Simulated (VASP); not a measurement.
# Cr (Pm-3m) in VASP: notebook

The runs below take Cr through single point, with PBEsol.

Everything below comes from runs of VASP 6.6.1. Logs are shortened: lines on timing, memory, paths and dates and some standing lists are left out, and cuts for length are marked.

## (1) The cell of the first run

Symmetry: Pm-3m, No. 221, cubic system. The conventional cell has a = 2.276 Å, b = 2.276 Å, c = 2.276 Å, α = 90.00°, β = 90.00°, γ = 90.00°. Within 3.0 Å of Cr (site symmetry m-3m) lie 6 Cr at 2.28 Å.

## (2) Single point, PBEsol (volume scaled by 0.96)

INCAR

```
SYSTEM = Cr
  ALGO = Normal
  EDIFF = 1E-6
  ENCUT = 520
  GGA = PS
  ISIF = 2
  ISMEAR = -1
  LASPH = .True.
  LCHARG = .False.
  LREAL = .False.
  LWAVE = .False.
  NBANDS = 12
  NELM = 60
  PREC = Accurate
  SIGMA = 0.1
```

KPOINTS

```
k-points
0
Gamma
  15 15 15
  0 0 0
```

POSCAR

```
Cr
1.0
    2.2757918341      0.0000000000      0.0000000000
    0.0000000000      2.2757918341      0.0000000000
    0.0000000000      0.0000000000      2.2757918341
Cr
1
Direct
    0.0000000000      0.0000000000      0.0000000000
```

Potentials or basis: VASP PAW PBE potentials, release 64 (Cr_pv).

Run with:

```bash
$ cat potpaw_PBE.64/Cr_pv/POTCAR > POTCAR
$ mpirun -np 1 vasp_std > vasp.out
```

OUTCAR:

```text
SYSTEM = Cr
   EDIFF = 1E-6
   ENCUT = 520
   GGA = PS
   ISIF = 2
   ISMEAR = -1
   LASPH = .True.
   LREAL = .False.
   NELM = 60
   PREC = Accurate

 ion  position               nearest neighbor table
   1  0.000  0.000  0.000-

  LATTYP: Found a simple cubic cell.
 ALAT       =     2.2757918341

  Lattice vectors:

 A1 = (   2.2757918341,   0.0000000000,   0.0000000000)
 A2 = (   0.0000000000,   2.2757918341,   0.0000000000)
 A3 = (   0.0000000000,   0.0000000000,   2.2757918341)

Analysis of symmetry for initial positions (statically):
=====================================================================
 Subroutine PRICEL returns:
 Original cell was already a primitive cell.

 Routine SETGRP: Setting up the symmetry group for a
 simple cubic supercell.

 Subroutine GETGRP returns: Found 48 space group operations
 (whereof 48 operations were pure point group operations)
 out of a pool of 48 trial point group operations.

The static configuration has the point symmetry O_h .

Analysis of symmetry for dynamics (positions and initial velocities):
=====================================================================
 Subroutine PRICEL returns:
 Original cell was already a primitive cell.

 Routine SETGRP: Setting up the symmetry group for a
 simple cubic supercell.

 Subroutine GETGRP returns: Found 48 space group operations
 (whereof 48 operations were pure point group operations)
 out of a pool of 48 trial point group operations.

The dynamic configuration has the point symmetry O_h .

 Subroutine INISYM returns: Found 48 space group operations
 (whereof 48 operations are pure point group operations),
 and found     1 'primitive' translations

----------------------------------------------------------------------------------------

                                     Primitive cell

  volume of cell :      11.7868

  direct lattice vectors                    reciprocal lattice vectors
     2.275791834  0.000000000  0.000000000     0.439407500  0.000000000  0.000000000
     0.000000000  2.275791834  0.000000000     0.000000000  0.439407500  0.000000000
     0.000000000  0.000000000  2.275791834     0.000000000  0.000000000  0.439407500

  length of vectors
     2.275791834  2.275791834  2.275791834     0.439407500  0.439407500  0.439407500

  position of ions in fractional coordinates (direct lattice)
     0.000000000  0.000000000  0.000000000

  ion indices of the primitive-cell ions
   primitive index   ion index
                 1           1

----------------------------------------------------------------------------------------

 KPOINTS: k-points

Automatic generation of k-mesh.
 Grid dimensions read from file:
 generate k-points for:   15   15   15

 Generating k-lattice:

  Cartesian coordinates                     Fractional coordinates (reciprocal lattice)
     0.029293833  0.000000000  0.000000000     0.066666667  0.000000000  0.000000000
     0.000000000  0.029293833  0.000000000     0.000000000  0.066666667  0.000000000
     0.000000000  0.000000000  0.029293833     0.000000000  0.000000000  0.066666667

  Length of vectors
     0.029293833  0.029293833  0.029293833

  Shift w.r.t. Gamma in fractional coordinates (k-lattice)
     0.000000000  0.000000000  0.000000000

 Subroutine IBZKPT returns following result:
 ===========================================

 Found    120 irreducible k-points:

 Following reciprocal coordinates:
            Coordinates               Weight
  0.000000  0.000000  0.000000      1.000000
  0.066667  0.000000  0.000000      6.000000
  0.133333  0.000000  0.000000      6.000000
  0.200000  0.000000  0.000000      6.000000
  0.266667  0.000000  0.000000      6.000000
  0.333333  0.000000  0.000000      6.000000
[... 16 lines left out ...]
  0.266667  0.200000  0.000000     24.000000
  0.333333  0.200000  0.000000     24.000000
 [... further k-points ...]
   k-points           NKPTS =    120   k-points in BZ     NKDIM =    120   number of bands    NBANDS=     12
   number of dos      NEDOS =    301   number of ions     NIONS =      1
   total plane-waves  NPLWV =   5832
   dimension x,y,z NGX =    18 NGY =   18 NGZ =   18
   dimension x,y,z NGXF=    36 NGYF=   36 NGZF=   36
   ions per type =               1
   NGX,Y,Z   is equivalent  to a cutoff of  13.15, 13.15, 13.15 a.u.
   NGXF,Y,Z  is equivalent  to a cutoff of  26.30, 26.30, 26.30 a.u.
 SYSTEM =  Cr
   PREC   = accura    normal or accurate (medium, high low for compatibility)
   ISTART =      0    job   : 0-new  1-cont  2-samecut
   ICHARG =      2    charge: 1-file 2-atom 10-const
   ISPIN  =      1    spin polarized calculation?
   LNONCOLLINEAR =      F non collinear calculations
   LSORBIT =      F    spin-orbit coupling
   LASPH  =      T    aspherical Exc in radial PAW
   ENCUT  =  520.0 eV  38.22 Ry    6.18 a.u.   4.23  4.23  4.23*2*pi/ulx,y,z
   NELM   =     60;   NELMIN=  2; NELMDL= -5     # of ELM steps
   EDIFF  = 0.1E-05   stopping-criterion for ELM
   LREAL  =      F    real-space projection
   EDIFFG = 0.1E-04   stopping-criterion for IOM
   NSW    =      0    number of steps for IOM
   IBRION =     -1    ionic relax: 0-MD 1-quasi-New 2-CG
   NFREE  =      0    steps in history (QN), initial steepest desc. (CG)
   ISIF   =      2    stress and relaxation
   ISYM   =      2    0-nonsym 1-usesym 2-fastsym
   POTIM  = 0.5000    time-step for ionic-motion
   TEBEG  =    0.0;   TEEND  =   0.0 temperature during run
   PSTRESS=    0.0 pullay stress
   NELECT =      12.0000    total number of electrons
   NUPDOWN=      -1.0000    fix difference up-down
   EMIN   =  10.00;   EMAX   =-10.00  energy-range for DOS
   EFERMI =   0.00;   METHOD = LEGACY
   ISMEAR =    -1;   SIGMA  =   0.10  broadening in eV -4-tet -1-fermi 0-gaus
   EFERMI_NEDOS =   21; number of points for ismear=-14 and -15
   IALGO  =     38    algorithm
   IMIX   =      4    mixing-type and parameters
     AMIX     =   0.40;   BMIX     =  1.00
     AMIX_MAG =   1.60;   BMIX_MAG =  1.00
  volume/ion in A,a.u.               =      11.79        79.54
  Fermi-wavevector in a.u.,A,eV,Ry     =   1.646908  3.112205 36.903170  2.712306
  Thomas-Fermi vector in A             =   2.736457
   LORBIT       =      0    0 simple, 1 ext, 2 COOP (PROOUT), +10 PAW based schemes
   GGA     = PS    functional components
   LHFCALC =     F    Hartree Fock is set to
   AEXX    =    0.0000 exact exchange contribution
   IVDW    =     0    specifies the selected vdW correction
   LEPSILON=     F    determine dielectric tensor
   LRPA    =     F    only Hartree local field effects (RPA)
 non-spin polarized calculation
  energy-cutoff  :      520.00
  volume of cell :       11.79
 maximum number of plane-waves:       328
 NGX is ok and might be reduce to    18
   NGX =  9   NGY =  9   NGZ =  9

 number of electron      11.9999988 magnetization

 Free energy of the ion-electron system (eV)
  ---------------------------------------------------
  ext. energy  EPLUGINS =         0.00000000
  ---------------------------------------------------
  free energy    TOTEN  =        -9.18244145 eV

  energy without entropy =       -9.13410106  energy(sigma->0) =       -9.15827125

 E-fermi :  10.6125     XC(G=0): -13.5855

 val. band max:       10.6112585047   @ k =   0.4667   0.4000   0.2000
 cond. band min:      10.6215190024   @ k =   0.3333   0.3333   0.2000
 fundamental gap:      0.0102604977
 Fermi energy:        10.6125427837

 k-point     1 :       0.0000    0.0000    0.0000
  band No.  band energies     occupation
      1     -31.6366      2.00000
      2     -31.6366      2.00000
      3     -31.6366      2.00000
      4       2.9504      2.00000
      5       7.1008      2.00000
      6       7.1008      2.00000
      7      13.3691      0.00000
      8      13.3691      0.00000
      9      13.3691      0.00000
     10      18.2087      0.00000
     11      31.2272      0.00000
     12      31.2272      0.00000

 k-point     2 :       0.0667    0.0000    0.0000
  band No.  band energies     occupation
      1     -31.6970      2.00000
      2     -31.6315      2.00000
      3     -31.6315      2.00000
      4       3.1033      2.00000
      5       7.1352      2.00000
      6       7.2194      2.00000
      7      13.2566      0.00000
      8      13.2566      0.00000
      9      13.3777      0.00000
     10      18.2087      0.00000
     11      29.9190      0.00000
     12      31.4609      0.00000

 k-point     3 :       0.1333    0.0000    0.0000
  band No.  band energies     occupation
      1     -31.8660      2.00000
      2     -31.6169      2.00000
      3     -31.6169      2.00000
      4       3.5427      2.00000
      5       7.2335      2.00000
      6       7.5636      2.00000
      7      12.9490      0.00000
      8      12.9490      0.00000
      9      13.4021      0.00000
     10      18.2087      0.00000
     11      27.5016      0.00000
     12      32.1340      0.00000
[... 286 lines left out ...]
 k-point    23 :       0.2667    0.2000    0.0000
  band No.  band energies     occupation
      1     -32.3294      2.00000
      2     -32.0255      2.00000
      3     -31.5309      2.00000
      4       5.9483      2.00000
      5       8.1046      2.00000
      6       9.3334      1.99999
      7      11.5910      0.00011
      8      12.1687      0.00000
      9      12.7222      0.00000
     10      18.2087      0.00000
     11      23.6591      0.00000
     12      27.4687      0.00000

 k-point    24 :       0.3333    0.2000    0.0000
  band No.  band energies     occupation
      1     -32.5803      2.00000
      2     -31.9965      2.00000
      3     -31.5076      2.00000
      4       6.5875      2.00000
      5       8.1920      2.00000
      6       9.5984      1.99992
      7      11.7816      0.00002
      8      11.9870      0.00000
      9      12.7736      0.00000
     10      18.2086      0.00000
     11      21.6276      0.00000
     12      28.3178      0.00000

 [... further k-points ...]
[... 5 lines left out ...]
  --------------------------------------------------------------------------------------
  -------------------------------------------------------------------------------------
  Total        0.7215229      0.7215229      0.7215229     -0.0000000     -0.0000000     -0.0000000
  in kB       98.0760775     98.0760775     98.0760775     -0.0000000     -0.0000000     -0.0000000
  external PRESSURE =      98.0760775 kB  Pullay stress =       0.0000000 kB

 VOLUME and BASIS-vectors are now :
 -----------------------------------------------------------------------------
  energy-cutoff  :      520.00
  volume of cell :       11.79
      direct lattice vectors                 reciprocal lattice vectors
     2.275791834  0.000000000  0.000000000     0.439407500  0.000000000  0.000000000
     0.000000000  2.275791834  0.000000000     0.000000000  0.439407500  0.000000000
     0.000000000  0.000000000  2.275791834     0.000000000  0.000000000  0.439407500

 POSITION                                       TOTAL-FORCE (eV/Angst)
 -----------------------------------------------------------------------------------
      0.00000      0.00000      0.00000         0.000000      0.000000      0.000000
 -----------------------------------------------------------------------------------
    total drift:                                0.000000      0.000000      0.000000

  FREE ENERGIE OF THE ION-ELECTRON SYSTEM (eV)
  ---------------------------------------------------
  free  energy   TOTEN  =        -9.1824414451 eV

  energy  without entropy=       -9.1341010634  energy(sigma->0) =       -9.15827125
```

Run time: 6.6 s. Hardware: 1 thread of Intel Xeon 6975P-C, shared host; peak memory 0.13 GiB.

What came out:

```yaml
Free_energy: -9.1824 eV
Pressure: 9.8 GPa
Band_gap_on_the_k_mesh: zero (band 6 reaches 11.72 eV, above the bottom of band 7 at 9.83 eV)
```

Caveat: the cell differs from its parent crystal (volume scaled by 0.96); the PAW data sets were made with another functional, which shifts forces and pressure a little; the run has no spin polarisation. Spin polarisation is off, so any magnetic state and its effect on volume and gap are missing.

## (3) Single point, PBEsol

This run uses another cell than the first one, of 12.28 Å³/atom, 1.042 times its volume.

INCAR

```
SYSTEM = Cr
ALGO     = Normal         ! electronic algorithm
EDIFF    = 1E-6           ! SCF threshold, eV
ENCUT    = 520            ! plane-wave cutoff, eV
GGA      = PS             ! functional
ISIF     = 2              ! what is computed and relaxed
ISMEAR   = -1             ! smearing method
LASPH    = .True.         ! aspherical terms in the spheres
LCHARG   = .True.         ! write CHGCAR
LELF     = .True.         ! ELF
LREAL    = .False.        ! projectors in reciprocal space
LVHAR    = .True.       
LWAVE    = .False.        ! write WAVECAR
NBANDS   = 12             ! bands
NELM     = 80             ! most SCF steps
PREC     = Accurate       ! precision mode
SIGMA    = 0.1            ! smearing width, eV
```

KPOINTS is that of step 2.

POSCAR

```
Cr
1.0
    2.3069709391      0.0000000000      0.0000000000
    0.0000000000      2.3069709391      0.0000000000
    0.0000000000      0.0000000000      2.3069709391
Cr
1
Direct
    0.0000000000      0.0000000000      0.0000000000
```

Potentials or basis: VASP PAW PBE potentials, release 64 (Cr_pv).

Run with:

```bash
$ cat potpaw_PBE.64/Cr_pv/POTCAR > POTCAR
$ mpirun -np 1 vasp_std > vasp.out
```

Wall time 6.8 s (1 thread of Intel Xeon 6975P-C, shared host); peak memory 0.13 GiB.

Results (log left out):

| Item | Value |
| --- | --- |
| Free energy | -9.1979 eV |
| Pressure | 0.5 GPa |
| Band gap on the k mesh | zero (band 6 reaches 11.10 eV, above the bottom of band 7 at 9.31 eV) |

Levels at points of the mesh, in eV from the Fermi level:
```csv
k point,band 2,band 3,band 4,band 5,band 6,band 7,band 8,band 9,band 10,band 11
"(0.00, 0.00, 0.00)",-42.30,-42.30,-7.51,-3.32,-3.32,2.61,2.61,2.61,7.56,20.09
```

Caveat: the PAW data sets were made with another functional, which shifts forces and pressure a little; the run has no spin polarisation.

## (4) Single point, PBEsol (volume scaled by 1.04)

INCAR

```
SYSTEM = Cr
  ALGO = Normal
  EDIFF = 1E-6
  ENCUT = 520
  GGA = PS
  ISIF = 2
  ISMEAR = -1
  LASPH = .True.
  LCHARG = .False.
  LREAL = .False.
  LWAVE = .False.
  NBANDS = 12
  NELM = 60
  PREC = Accurate
  SIGMA = 0.1
```

KPOINTS is that of step 3.

POSCAR

```
Cr
1.0
    2.3373293013      0.0000000000      0.0000000000
    0.0000000000      2.3373293013      0.0000000000
    0.0000000000      0.0000000000      2.3373293013
Cr
1
Direct
    0.0000000000      0.0000000000      0.0000000000
```

Run with:

```bash
$ cat potpaw_PBE.64/Cr_pv/POTCAR > POTCAR
$ mpirun -np 1 vasp_std > vasp.out
```

It took 6 s on 1 thread of Intel Xeon 6975P-C, shared host; peak memory 0.13 GiB.

It converged, with:

| Property | Result |
| --- | --- |
| Free energy | -9.1874 eV |
| Pressure | -7.1 GPa |
| Band gap on the k mesh | zero (band 6 reaches 10.53 eV, above the bottom of band 7 at 8.83 eV) |

Levels at points of the mesh, in eV from the Fermi level:
| k point | band 4 | band 5 | band 6 | band 7 | band 8 | band 9 |
| --- | --- | --- | --- | --- | --- | --- |
| (0.00, 0.00, 0.00) | -7.36 | -3.15 | -3.15 | 2.48 | 2.48 | 2.48 |

Caveat: the cell differs from its parent crystal (volume scaled by 1.04); the PAW data sets were made with another functional, which shifts forces and pressure a little; the run has no spin polarisation. Spin polarisation is off, so any magnetic state and its effect on volume and gap are missing.

## (5) Single point, PBEsol (volume scaled by 1.08)

INCAR

```
SYSTEM = Cr
PREC = Accurate ; ENCUT = 520
EDIFF = 1E-6 ; ISMEAR = -1
SIGMA = 0.1 ; LREAL = .FALSE.
LASPH = .TRUE. ; NELM = 80
ALGO = Normal ; ISIF = 2
LWAVE = .FALSE. ; LCHARG = .FALSE.
GGA = PS ; NBANDS = 12
```

KPOINTS

```
Automatic mesh
0
G
  15 15 15
  0 0 0
```

POSCAR

```
Cr
1.0
    2.3669188894      0.0000000000      0.0000000000
    0.0000000000      2.3669188894      0.0000000000
    0.0000000000      0.0000000000      2.3669188894
Cr
1
Direct
    0.0000000000      0.0000000000      0.0000000000
```

Run with:

```bash
$ cat potpaw_PBE.64/Cr_pv/POTCAR > POTCAR
$ mpirun -np 1 vasp_std > vasp.out
```

It took 7.2 s on 1 thread of Intel Xeon 6975P-C, shared host; peak memory 0.13 GiB.

The run converged. Its results:

| Item | Value |
| --- | --- |
| Free energy | -9.1560 eV |
| Pressure | -13.3 GPa |
| Band gap on the k mesh | zero (band 6 reaches 10.00 eV, above the bottom of band 7 at 8.38 eV) |

Levels at points of the mesh, in eV from the Fermi level:
```csv
k point,band 2,band 3,band 4,band 5,band 6,band 7,band 8,band 9,band 10,band 11
"(0.00, 0.00, 0.00)",-42.40,-42.40,-7.22,-3.00,-3.00,2.36,2.36,2.36,7.50,19.12
```

Caveat: the cell differs from its parent crystal (volume scaled by 1.08); the PAW data sets were made with another functional, which shifts forces and pressure a little; the run has no spin polarisation. Spin polarisation is off, so any magnetic state and its effect on volume and gap are missing.

## (6) The runs side by side

```tsv
cell	gap on the mesh (eV)	pressure (GPa)
a = 2.276 Å, 1 atom	none	9.8
a = 2.307 Å, 1 atom	none	0.5
a = 2.337 Å, 1 atom	none	-7.1
a = 2.367 Å, 1 atom	none	-13.3
```

Alike in all rows: task single point; level PBEsol; potentials or basis VASP PAW PBE potentials, release 64 (Cr_pv); no spin polarisation; k mesh 15 × 15 × 15; cutoff (eV) 520; smearing fermi-dirac 0.1 eV.

Caveats: the PAW data sets were made with another functional, which shifts forces and pressure a little; the run has no spin polarisation.

Absolute energies hang on the potentials; compare differences alone.
